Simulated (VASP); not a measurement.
Runs of VASP 6.6.1 on Si3As. The structure is that of space group Pm-3m (No. 221), or close to it. The cells are those of the table. The cell was generated, and may not be a known phase.

```tsv
task	cell	k mesh	cutoff (eV)	gap on the mesh (eV)	pressure (GPa)
single point	a = 4.058 Å, 4 atoms	4 × 4 × 4	520	none	-0.3
single point	a = 4.019 Å, 4 atoms	12 × 12 × 12	520	none	0.0
single point	a = 4.193 Å, 4 atoms	4 × 4 × 4	520	none	(a)
relaxation of cell and atoms	relaxed from a = 4.058 Å, 4 atoms	12 × 12 × 12	600	-	0.0
```

Alike in all rows: level PBE; potentials or basis VASP PAW PBE potentials, release 64 (Si, As); no spin polarisation; smearing gaussian 0.1 eV.

Problem. Fill in the values left out.

Solution. (a) -6.8.

Caveats: some runs use coarse meshes; an odd number of electrons without spin polarisation forces a metal (at least some runs); a magnetic or distorted state may lie lower (at least some runs); the highest band is partly filled, so the run has too few bands (at least some runs).

A k mesh can miss the band edges, and the runs leave out spin-orbit coupling on As.

A gap of «none» marks levels without a gap at the run's occupations.

Wall-clock times with 4 atoms in the input: PBE single point (3 runs), 8.5 to 28 s each; PBE cell relaxation, 79 s. They ran on one MPI rank of Intel Xeon 8481C. Launch command: `mpirun -np 1 vasp_std > vasp.out`. The times give a sense of scale, and aren't a controlled comparison. The hosts were shared with other jobs.
